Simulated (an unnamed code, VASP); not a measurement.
# NbFe3Sn: VASP beside the unnamed code

```
Nb Fe Sn
1.0
     4.12859    0.00000    0.00000
     0.00000    4.12859    0.00000
     0.00000    0.00000    4.12859
Nb Fe Sn
1 3 1
Direct
  0.00000 0.00000 0.00000
  0.00000 0.50000 0.50000
  0.50000 0.00000 0.50000
  0.50000 0.50000 0.00000
  0.50000 0.50000 0.50000
```

Alike in both runs: task relaxation of cell and atoms; functional PBE; k mesh 4 × 4 × 4; occupations gaussian, width 0.1 eV; collinear spin.

|  | VASP | unnamed code |
| --- | --- | --- |
| version | VASP 6.6.1 | unnamed code |
| potentials or method | VASP PAW PBE potentials, release 64 (Nb_sv, Fe, Sn_d), cutoff 600 eV | scalar-relativistic, plane waves, PAW |
| valence electrons in the cell | 51 | 75 |

```tsv
	VASP	unnamed code	unnamed code less VASP
gap on the k mesh at the Fermi level, each at its own relaxed structure (eV)	none	none	-
net moment per atom (μB)	0.99	1.00	+0.006
size of the moment on the site where the two differ most (μB)	1.77	2.08	+0.309
relaxed volume (Å³/atom)	20.22	20.22	+0.006
relaxed length of the cell vector where the two differ most in proportion (Å)	4.658	4.659	+0.0005
```

Site moments also hang on the region over which each program counts them. A gap of «none» marks a metal or a gap that the smearing closes. VASP's potentials hold 51 valence electrons a cell and the unnamed code's 75, so a difference there can come from the potentials and not from the codes.

The k mesh is coarse, so the values compare programs but aren't converged. Noted on VASP's run: the volume moved by over 15 %; too few bands were computed for a metal, which touches its energy and stress.

Run times:

|  | VASP | unnamed code |
| --- | --- | --- |
| wall time | not given | 62 s |
| run on | 1 core | 1 thread |
| processor | Intel Xeon 6975P-C (Granite Rapids) | Arm Neoverse V2 |
| launch command | `mpirun -np 1 vasp_std > vasp.out` | `dft run input.yaml --threads 1 --pin off --max-ram 2560MiB --backend cpu --events-out ev --progress --plain --runs-dir out` |

Each run was timed once on a shared host, so it is rough. The unnamed code's time covers its whole relaxation, of 9 steps. The unnamed code was a development build. These times show the scale of the cost.
